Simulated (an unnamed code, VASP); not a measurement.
MoS2 in VASP and in the unnamed code

The input POSCAR:

```
MoS2
1.0
    3.3112247093      0.0000000000      0.0000000000
   -1.6556123546      2.7573122269      0.0000000000
    0.0000000000      0.0000000000     30.5725179208
Mo S
1 2
Direct
    0.3319788006      0.6639576013      0.2943820337
    0.6673439330      0.3346878660      0.3445093119
    0.6673439330      0.3346878660      0.2442547555
```

The input INCAR.step1:

```
SYSTEM = MoS2
PREC = Accurate
ENCUT = 520
ISMEAR = 0
SIGMA = 0.01
LREAL = .False.
LASPH = .True.
NELM = 80
LDIPOL = .True.
IDIPOL = 3
DIPOL = 0.5 0.5 0.294
NBANDS = 20
GGA = PE
ALGO = Normal
EDIFF = 1E-4
LWAVE = .True.
LCHARG = .False.
```

The input INCAR.step2:

```
SYSTEM = MoS2
PREC = Accurate
ENCUT = 520
EDIFF = 1E-7
ISMEAR = 0
SIGMA = 0.01
LREAL = .False.
LASPH = .True.
NELM = 80
ALGO = Normal
ISIF = 2
LWAVE = .False.
LCHARG = .False.
LDIPOL = .True.
IDIPOL = 3
DIPOL = 0.5 0.5 0.294
METAGGA = R2SCAN
LMIXTAU = .True.
NBANDS = 20
ISTART = 1
```

Contents of KPOINTS:

```
regular mesh
0
Gamma
  12 12 1
  0 0 0
```

Input for the unnamed code:

```yaml
crystal:
  lattice:
    - [3.3112247093, 0.0, 0.0]
    - [-1.6556123546, 2.7573122269, 0.0]
    - [0.0, 0.0, 30.5725179208]
  atoms:
    - { symbol: Mo, position: [0.3319788006, 0.6639576013, 0.2943820337] }
    - { symbol: S, position: [0.667343933, 0.334687866, 0.3445093119] }
    - { symbol: S, position: [0.667343933, 0.334687866, 0.2442547555] }
  periodic: [true, true, false]
kpoints:
  mp_grid: { grid: [12, 12, 1] }
  band_path:
    path:
      - [0.0, 0.0, 0.0]
      - [0.5, 0.0, 0.0]
      - [0.3333333333, 0.3333333333, 0.0]
      - [0.348958, 0.325521, 0.0]
    npoints: 1
hamiltonian:
  xc: r2scan
scf:
  occupations: { method: fixed }
  n_extra_bands: 4
output:
  forces: true
  stress: true
  eigenvalues: true
  write_density: true
  write_potential: true
  elf: true
  volumetric_format: npy
```

Change from the starting cell: uniaxial_x strain +4.0%.

Alike in both runs: task single point; functional r2SCAN; k mesh 12 × 12 × 1; no spin polarisation.

```csv
,VASP,unnamed code
version,VASP 6.6.1,unnamed code
potentials or method,"VASP PAW PBE potentials, release 64 (Mo_sv, S)","plane waves, PAW"
plane-wave cutoff (eV),520,500
occupations,"gaussian, width 0.01 eV",fixed
valence electrons in the cell,26,26
```

|  | VASP | unnamed code | unnamed code less VASP |
| --- | --- | --- | --- |
| gap on the k mesh at the Fermi level (eV) | 1.23 | 1.22 | -0.014 |

VASP's potentials were made for PBE, not for r2SCAN. The unnamed code's warnings: xc potential rough in thin density.

Time and hardware:

|  | VASP | unnamed code |
| --- | --- | --- |
| wall time | not given | 26 s |
| run on | 1 core | 2 threads |
| processor | Intel Xeon Platinum 8259CL (Skylake/Cascade Lake) | AMD EPYC 7R13 (Zen 3) |
| launch command | `mpirun -np 1 vasp_std > vasp.out` | `dft run input.yaml --threads 2 --pin off --max-ram 20275MiB --backend cpu --events-out ev --progress --plain --runs-dir out` |

Each time is that of a single run on a shared host, so it is rough. A run may also have computed things that aren't shown. The unnamed code was a development build. These times show the scale of the cost.
